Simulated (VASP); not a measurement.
# P (Fm-3m) in VASP: notebook

P is run at these levels: LDA, PBE; tasks: single point.

Everything below comes from runs of VASP 6.6.1. Logs are shortened: lines on timing, memory, paths and dates and some standing lists are left out, and cuts for length are marked.

### Step 1. The cell of the first run

Symmetry: Fm-3m, No. 225, cubic system. Conventional cell: a = 3.876 Å, b = 3.876 Å, c = 3.876 Å, α = 90.00°, β = 90.00°, γ = 90.00°. Within 3.6 Å of P (site symmetry m-3m) lie 12 P at 2.74 Å.

This isn't the form of P at room conditions, which is orthorhombic.

### Step 2. Single point, LDA

INCAR

```
ALGO     = Normal         # electronic algorithm
EDIFF    = 1E-6           # SCF threshold, eV
ENCUT    = 520            # plane-wave cutoff, eV
GGA      = CA             # functional
ISIF     = 2              # what is computed and relaxed
ISMEAR   = -1             # smearing method
LASPH    = T              # aspherical terms in the spheres
LCHARG   = F              # write CHGCAR
LREAL    = F              # projectors in reciprocal space
LWAVE    = F              # write WAVECAR
NBANDS   = 8              # bands
NELM     = 100            # most SCF steps
PREC     = Accurate       # precision mode
SIGMA    = 0.05           # smearing width, eV
```

KPOINTS

```
k-points
0
Gamma
  20 20 20
```

POSCAR

```
P
1.0
    0.0000000000      1.9381902623      1.9381902623
    1.9381902623      0.0000000000      1.9381902623
    1.9381902623      1.9381902623      0.0000000000
P
1
Direct
    0.0000000000      0.0000000000      0.0000000000
```

Potentials or basis: VASP PAW LDA potentials, release 64 (P).

Started as:

```console
> cat potpaw_LDA.64/P/POTCAR > POTCAR
> mpirun -np 1 vasp_std > vasp.out
```

OUTCAR:

```text
EDIFF = 1E-6
   ENCUT = 520
   GGA = CA
   ISIF = 2
   ISMEAR = -1
   LASPH = T
   LREAL = F
   NELM = 100
   PREC = Accurate

 ion  position               nearest neighbor table
   1  0.000  0.000  0.000-

  LATTYP: Found a face centered cubic cell.
 ALAT       =     3.8763805246

  Lattice vectors:

 A1 = (   0.0000000000,   1.9381902623,   1.9381902623)
 A2 = (   1.9381902623,   0.0000000000,   1.9381902623)
 A3 = (   1.9381902623,   1.9381902623,   0.0000000000)

Analysis of symmetry for initial positions (statically):
=====================================================================
 Subroutine PRICEL returns:
 Original cell was already a primitive cell.

 Routine SETGRP: Setting up the symmetry group for a
 face centered cubic supercell.

 Subroutine GETGRP returns: Found 48 space group operations
 (whereof 48 operations were pure point group operations)
 out of a pool of 48 trial point group operations.

The static configuration has the point symmetry O_h .

Analysis of symmetry for dynamics (positions and initial velocities):
=====================================================================
 Subroutine PRICEL returns:
 Original cell was already a primitive cell.

 Routine SETGRP: Setting up the symmetry group for a
 face centered cubic supercell.

 Subroutine GETGRP returns: Found 48 space group operations
 (whereof 48 operations were pure point group operations)
 out of a pool of 48 trial point group operations.

The dynamic configuration has the point symmetry O_h .

 Subroutine INISYM returns: Found 48 space group operations
 (whereof 48 operations are pure point group operations),
 and found     1 'primitive' translations

----------------------------------------------------------------------------------------

                                     Primitive cell

  volume of cell :      14.5619

  direct lattice vectors                    reciprocal lattice vectors
     0.000000000  1.938190262  1.938190262    -0.257972610  0.257972610  0.257972610
     1.938190262  0.000000000  1.938190262     0.257972610 -0.257972610  0.257972610
     1.938190262  1.938190262  0.000000000     0.257972610  0.257972610 -0.257972610

  length of vectors
     2.741014955  2.741014955  2.741014955     0.446821667  0.446821667  0.446821667

  position of ions in fractional coordinates (direct lattice)
     0.000000000  0.000000000  0.000000000

  ion indices of the primitive-cell ions
   primitive index   ion index
                 1           1

----------------------------------------------------------------------------------------

 KPOINTS: k-points

Automatic generation of k-mesh.
 Grid dimensions read from file:
 generate k-points for:   20   20   20

 Generating k-lattice:

  Cartesian coordinates                     Fractional coordinates (reciprocal lattice)
    -0.012898630  0.012898630  0.012898630     0.050000000  0.000000000  0.000000000
     0.012898630 -0.012898630  0.012898630     0.000000000  0.050000000  0.000000000
     0.012898630  0.012898630 -0.012898630     0.000000000  0.000000000  0.050000000

  Length of vectors
     0.022341083  0.022341083  0.022341083

  Shift w.r.t. Gamma in fractional coordinates (k-lattice)
     0.000000000  0.000000000  0.000000000

 Subroutine IBZKPT returns following result:
 ===========================================

 Found    256 irreducible k-points:

 Following reciprocal coordinates:
            Coordinates               Weight
  0.000000  0.000000  0.000000      1.000000
  0.050000  0.000000  0.000000      8.000000
  0.100000  0.000000  0.000000      8.000000
  0.150000  0.000000  0.000000      8.000000
  0.200000  0.000000  0.000000      8.000000
  0.250000  0.000000  0.000000      8.000000
[... 16 lines left out ...]
 -0.400000  0.050000  0.000000     24.000000
 -0.350000  0.050000  0.000000     24.000000
 [... further k-points ...]
   k-points           NKPTS =    256   k-points in BZ     NKDIM =    256   number of bands    NBANDS=      8
   number of dos      NEDOS =    301   number of ions     NIONS =      1
   total plane-waves  NPLWV =   8000
   dimension x,y,z NGX =    20 NGY =   20 NGZ =   20
   dimension x,y,z NGXF=    40 NGYF=   40 NGZF=   40
   ions per type =               1
   NGX,Y,Z   is equivalent  to a cutoff of  12.13, 12.13, 12.13 a.u.
   NGXF,Y,Z  is equivalent  to a cutoff of  24.26, 24.26, 24.26 a.u.
 SYSTEM =  unknown system
   PREC   = accura    normal or accurate (medium, high low for compatibility)
   ISTART =      0    job   : 0-new  1-cont  2-samecut
   ICHARG =      2    charge: 1-file 2-atom 10-const
   ISPIN  =      1    spin polarized calculation?
   LNONCOLLINEAR =      F non collinear calculations
   LSORBIT =      F    spin-orbit coupling
   LASPH  =      T    aspherical Exc in radial PAW
   ENCUT  =  520.0 eV  38.22 Ry    6.18 a.u.   5.10  5.10  5.10*2*pi/ulx,y,z
   NELM   =    100;   NELMIN=  2; NELMDL= -5     # of ELM steps
   EDIFF  = 0.1E-05   stopping-criterion for ELM
   LREAL  =      F    real-space projection
   EDIFFG = 0.1E-04   stopping-criterion for IOM
   NSW    =      0    number of steps for IOM
   IBRION =     -1    ionic relax: 0-MD 1-quasi-New 2-CG
   NFREE  =      0    steps in history (QN), initial steepest desc. (CG)
   ISIF   =      2    stress and relaxation
   ISYM   =      2    0-nonsym 1-usesym 2-fastsym
   POTIM  = 0.5000    time-step for ionic-motion
   TEBEG  =    0.0;   TEEND  =   0.0 temperature during run
   PSTRESS=    0.0 pullay stress
   NELECT =       5.0000    total number of electrons
   NUPDOWN=      -1.0000    fix difference up-down
   EMIN   =  10.00;   EMAX   =-10.00  energy-range for DOS
   EFERMI =   0.00;   METHOD = LEGACY
   ISMEAR =    -1;   SIGMA  =   0.05  broadening in eV -4-tet -1-fermi 0-gaus
   EFERMI_NEDOS =   21; number of points for ismear=-14 and -15
   IALGO  =     38    algorithm
   IMIX   =      4    mixing-type and parameters
     AMIX     =   0.40;   BMIX     =  1.00
     AMIX_MAG =   1.60;   BMIX_MAG =  1.00
  volume/ion in A,a.u.               =      14.56        98.27
  Fermi-wavevector in a.u.,A,eV,Ry     =   1.146371  2.166327 17.880312  1.314166
  Thomas-Fermi vector in A             =   2.283055
   LORBIT       =      0    0 simple, 1 ext, 2 COOP (PROOUT), +10 PAW based schemes
   GGA     = CA    functional components
   LHFCALC =     F    Hartree Fock is set to
   AEXX    =    0.0000 exact exchange contribution
   IVDW    =     0    specifies the selected vdW correction
   LEPSILON=     F    determine dielectric tensor
   LRPA    =     F    only Hartree local field effects (RPA)
 non-spin polarized calculation
  energy-cutoff  :      520.00
  volume of cell :       14.56
 maximum number of plane-waves:       400
   NGX = 11   NGY = 11   NGZ = 11

 number of electron       5.0000000 magnetization

 Free energy of the ion-electron system (eV)
  ---------------------------------------------------
  ext. energy  EPLUGINS =         0.00000000
  ---------------------------------------------------
  free energy    TOTEN  =        -5.29635384 eV

  energy without entropy =       -5.29204000  energy(sigma->0) =       -5.29419692

 E-fermi :   9.7231     XC(G=0): -11.5425

 val. band max:        9.6900028522   @ k =  -0.3500   0.4000   0.1000
 cond. band min:       9.7420052805   @ k =  -0.4500   0.5000   0.0500
 fundamental gap:      0.0520024283
 Fermi energy:         9.7230509647

 k-point     1 :       0.0000    0.0000    0.0000
  band No.  band energies     occupation
      1      -6.5559      2.00000
      2      16.3937      0.00000
      3      16.3937      0.00000
      4      16.3937      0.00000
      5      21.1594      0.00000
      6      21.1594      0.00000
      7      21.1594      0.00000
      8      27.3638      0.00000

 k-point     2 :       0.0500    0.0000    0.0000
  band No.  band energies     occupation
      1      -6.4863      2.00000
      2      15.8013      0.00000
      3      16.2898      0.00000
      4      16.2898      0.00000
      5      21.2136      0.00000
      6      21.3353      0.00000
      7      21.3353      0.00000
      8      27.0950      0.00000

 k-point     3 :       0.1000    0.0000    0.0000
  band No.  band energies     occupation
      1      -6.2775      2.00000
      2      14.3773      0.00000
      3      16.0269      0.00000
      4      16.0269      0.00000
      5      21.2258      0.00000
      6      21.7805      0.00000
      7      21.7805      0.00000
      8      26.4918      0.00000

 k-point     4 :       0.1500    0.0000    0.0000
  band No.  band energies     occupation
      1      -5.9305      2.00000
      2      12.5996      0.00000
      3      15.6957      0.00000
      4      15.6957      0.00000
      5      21.1134      0.00000
      6      22.2593      0.00000
      7      22.2593      0.00000
      8      25.9658      0.00000

 k-point     5 :       0.2000    0.0000    0.0000
  band No.  band energies     occupation
      1      -5.4469      2.00000
      2      10.7147      0.00000
      3      15.3653      0.00000
      4      15.3653      0.00000
      5      20.9350      0.00000
      6      22.3961      0.00000
      7      22.3961      0.00000
      8      25.9843      0.00000
[... 177 lines left out ...]
 k-point    22 :      -0.4500    0.0500    0.0000
  band No.  band energies     occupation
      1      -0.9575      2.00000
      2       2.1042      2.00000
      3      13.8359      0.00000
      4      14.3882      0.00000
      5      20.0202      0.00000
      6      20.4468      0.00000
      7      20.8018      0.00000
      8      26.5477      0.00000

 k-point    23 :      -0.4000    0.0500    0.0000
  band No.  band energies     occupation
      1      -1.8667      2.00000
      2       3.3029      2.00000
      3      13.7642      0.00000
      4      14.5919      0.00000
      5      20.3606      0.00000
      6      20.5066      0.00000
      7      20.8124      0.00000
      8      26.7860      0.00000

 k-point    24 :      -0.3500    0.0500    0.0000
  band No.  band energies     occupation
      1      -2.8452      2.00000
      2       4.8156      2.00000
      3      13.7658      0.00000
      4      14.8354      0.00000
      5      20.7389      0.00000
      6      20.7625      0.00000
      7      20.9348      0.00000
      8      27.1820      0.00000

 [... further k-points ...]
[... 5 lines left out ...]
  --------------------------------------------------------------------------------------
  -------------------------------------------------------------------------------------
  Total       -0.4182739     -0.4182739     -0.4182739      0.0000000      0.0000000     -0.0000000
  in kB      -46.0205827    -46.0205827    -46.0205827      0.0000000      0.0000000     -0.0000000
  external PRESSURE =     -46.0205827 kB  Pullay stress =       0.0000000 kB

 VOLUME and BASIS-vectors are now :
 -----------------------------------------------------------------------------
  energy-cutoff  :      520.00
  volume of cell :       14.56
      direct lattice vectors                 reciprocal lattice vectors
     0.000000000  1.938190262  1.938190262    -0.257972610  0.257972610  0.257972610
     1.938190262  0.000000000  1.938190262     0.257972610 -0.257972610  0.257972610
     1.938190262  1.938190262  0.000000000     0.257972610  0.257972610 -0.257972610

 POSITION                                       TOTAL-FORCE (eV/Angst)
 -----------------------------------------------------------------------------------
      0.00000      0.00000      0.00000         0.000000      0.000000      0.000000
 -----------------------------------------------------------------------------------
    total drift:                               -0.000000      0.000000      0.000000

  FREE ENERGIE OF THE ION-ELECTRON SYSTEM (eV)
  ---------------------------------------------------
  free  energy   TOTEN  =        -5.2963538449 eV

  energy  without entropy=       -5.2920399981  energy(sigma->0) =       -5.29419692
```

Wall time 12 s (1 thread of AMD EPYC 7R13 (Zen 3), shared host); peak memory 0.1 GiB.

Results:

```yaml
Free_energy: -5.2964 eV
Pressure: -4.6 GPa
Band_gap_on_the_k_mesh: zero (an odd number of electrons rules out a gap without spin polarisation)
```

Caveat: the cell stands under tension.

### Step 3. Single point, PBE

INCAR

```
ALGO     = Normal         # electronic algorithm
EDIFF    = 1E-7           # SCF threshold, eV
ENCUT    = 520            # plane-wave cutoff, eV
GGA      = PE             # functional
ISIF     = 2              # what is computed and relaxed
ISMEAR   = -1             # smearing method
LASPH    = T              # aspherical terms in the spheres
LCHARG   = T              # write CHGCAR
LELF     = T              # ELF
LREAL    = F              # projectors in reciprocal space
LVHAR    = T            
LWAVE    = F              # write WAVECAR
NBANDS   = 8              # bands
NELM     = 80             # most SCF steps
PREC     = Accurate       # precision mode
SIGMA    = 0.05           # smearing width, eV
```

KPOINTS is that of step 2.

POSCAR is that of step 2.

Potentials or basis: VASP PAW PBE potentials, release 64 (P).

Started as:

```console
> cat potpaw_PBE.64/P/POTCAR > POTCAR
> mpirun -np 1 vasp_std > vasp.out
```

OUTCAR:

```text
EDIFF = 1E-7
   ENCUT = 520
   GGA = PE
   ISIF = 2
   ISMEAR = -1
   LASPH = T
   LREAL = F
   NELM = 80
   PREC = Accurate

 ion  position               nearest neighbor table
   1  0.000  0.000  0.000-

  LATTYP: Found a face centered cubic cell.
 ALAT       =     3.8763805246

  Lattice vectors:

 A1 = (   0.0000000000,   1.9381902623,   1.9381902623)
 A2 = (   1.9381902623,   0.0000000000,   1.9381902623)
 A3 = (   1.9381902623,   1.9381902623,   0.0000000000)

Analysis of symmetry for initial positions (statically):
[... 433 lines left out ...]
      2       4.8575      2.00000
      3      13.8691      0.00000
      4      14.9581      0.00000
      5      20.7759      0.00000
      6      20.8254      0.00000
      7      20.9972      0.00000
      8      27.2459      0.00000

 [... further k-points ...]
[... 5 lines left out ...]
  --------------------------------------------------------------------------------------
  -------------------------------------------------------------------------------------
  Total       -0.0160630     -0.0160630     -0.0160630      0.0000000      0.0000000     -0.0000000
  in kB       -1.7673344     -1.7673344     -1.7673344      0.0000000      0.0000000     -0.0000000
  external PRESSURE =      -1.7673344 kB  Pullay stress =       0.0000000 kB

 VOLUME and BASIS-vectors are now :
 -----------------------------------------------------------------------------
  energy-cutoff  :      520.00
  volume of cell :       14.56
      direct lattice vectors                 reciprocal lattice vectors
     0.000000000  1.938190262  1.938190262    -0.257972610  0.257972610  0.257972610
     1.938190262  0.000000000  1.938190262     0.257972610 -0.257972610  0.257972610
     1.938190262  1.938190262  0.000000000     0.257972610  0.257972610 -0.257972610

 POSITION                                       TOTAL-FORCE (eV/Angst)
 -----------------------------------------------------------------------------------
      0.00000      0.00000      0.00000        -0.000000     -0.000000     -0.000000
 -----------------------------------------------------------------------------------
    total drift:                                0.000000      0.000000     -0.000000

  FREE ENERGIE OF THE ION-ELECTRON SYSTEM (eV)
  ---------------------------------------------------
  free  energy   TOTEN  =        -4.5195523772 eV

  energy  without entropy=       -4.5152416187  energy(sigma->0) =       -4.51739700
```

stdout:

```text
POSCAR found type information on POSCAR P
 POSCAR found :  1 types and       1 ions
 scaLAPACK will be used
 LDA part: xc-table for (Slater+PW92), standard interpolation
 POSCAR, INCAR and KPOINTS ok, starting setup
 FFT: planning ... GRIDC
 FFT: planning ... GRID_SOFT
 FFT: planning ... GRID
 WAVECAR not read
 entering main loop
```

Wall time 15 s (1 thread of AMD EPYC 7R13 (Zen 3), shared host); peak memory 0.1 GiB.

What came out:

| Property | Result |
| --- | --- |
| Free energy | -4.5196 eV |
| Pressure | -0.2 GPa |
| Band gap on the k mesh | zero (an odd number of electrons rules out a gap without spin polarisation) |

Levels at points of the mesh, in eV from the Fermi level:
| k point | band 1 | band 2 | band 3 | band 4 | band 5 |
| --- | --- | --- | --- | --- | --- |
| (0.00, 0.00, 0.00) | -16.34 | 6.75 | 6.75 | 6.75 | 11.41 |
| (0.50, 0.00, 0.00) | -10.52 | -8.04 | 4.78 | 4.78 | 10.47 |
| (0.50, 0.50, 0.00) | -7.89 | -6.71 | 0.66 | 0.66 | 4.37 |
